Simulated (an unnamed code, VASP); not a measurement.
Mg2Si in VASP and in the unnamed code

Contents of INCAR:

```
SYSTEM = Mg2Si
PREC = Accurate ; ENCUT = 520
EDIFF = 1E-8 ; ISMEAR = -1
SIGMA = 0.05 ; LREAL = .FALSE.
LASPH = .TRUE. ; NELM = 120
ALGO = Normal ; ISIF = 2
LWAVE = .FALSE. ; LCHARG = .FALSE.
GGA = PE ; LEFG = .TRUE.
NBANDS = 11 ; GGA_COMPAT = .FALSE.
```

KPOINTS

```
Automatic mesh
0
G
  9 9 9
  0 0 0
```

Contents of POSCAR:

```
Mg2Si
1.0
    0.0000000000      3.1518190310      3.1518190310
    3.1518190310      0.0000000000      3.1518190310
    3.1518190310      3.1518190310      0.0000000000
Mg Si
2 1
Direct
    0.2500000000      0.2500000000      0.2500000000
    0.7500000000      0.7500000000      0.7500000000
    0.0000000000      0.0000000000      0.0000000000
```

Input for the unnamed code:

```yaml
crystal:
  lattice:
    - [0.0, 3.151819031, 3.151819031]
    - [3.151819031, 0.0, 3.151819031]
    - [3.151819031, 3.151819031, 0.0]
  atoms:
    - { symbol: Mg, position: [0.25, 0.25, 0.25] }
    - { symbol: Mg, position: [0.75, 0.75, 0.75] }
    - { symbol: Si, position: [0.0, 0.0, 0.0] }
kpoints:
  mp_grid: { grid: [9, 9, 9] }
scf:
  occupations: { method: fermi_dirac, width: 0.05 }
hamiltonian:
  xc: pbe
  pseudopotentials: { kind: all_electron, datasets: crystal }
output:
  forces: true
  stress: true
  eigenvalues: true
  efg: { contact_densities: true }
```

Change from the starting cell: volume scaled by 0.96, crystal datasets.

Alike in both runs: task electric field gradients; functional PBE; k mesh 9 × 9 × 9; occupations fermi-dirac, width 0.05 eV; no spin polarisation.

|  | VASP | unnamed code |
| --- | --- | --- |
| version | VASP 6.6.1 | unnamed code |
| potentials or method | VASP PAW PBE potentials, release 64 (Mg, Si), cutoff 520 eV | all-electron PAW with datasets made for the crystal, scalar-relativistic |

```csv
,VASP,unnamed code,unnamed code less VASP
pressure (GPa),1.5,1.6,+0.09
```

The unnamed code ran all-electron here, and VASP with PAW potentials.

How long it took:

|  | VASP | unnamed code |
| --- | --- | --- |
| wall time | not given | 1.9 s |
| run on | 1 core | 1 thread |
| processor | Intel Xeon Platinum 8375C (Ice Lake) | Intel Xeon 6975P-C (Granite Rapids) |
| launch command | `mpirun -np 1 vasp_std > vasp.out` | `dft run input.yaml --threads 1 --pin off --max-ram 4096MiB --backend cpu --events-out ev --progress --plain --runs-dir out` |

Each time is that of a single run on a shared host, so it is rough. A time includes anything else that the run computed. The unnamed code was a development build.
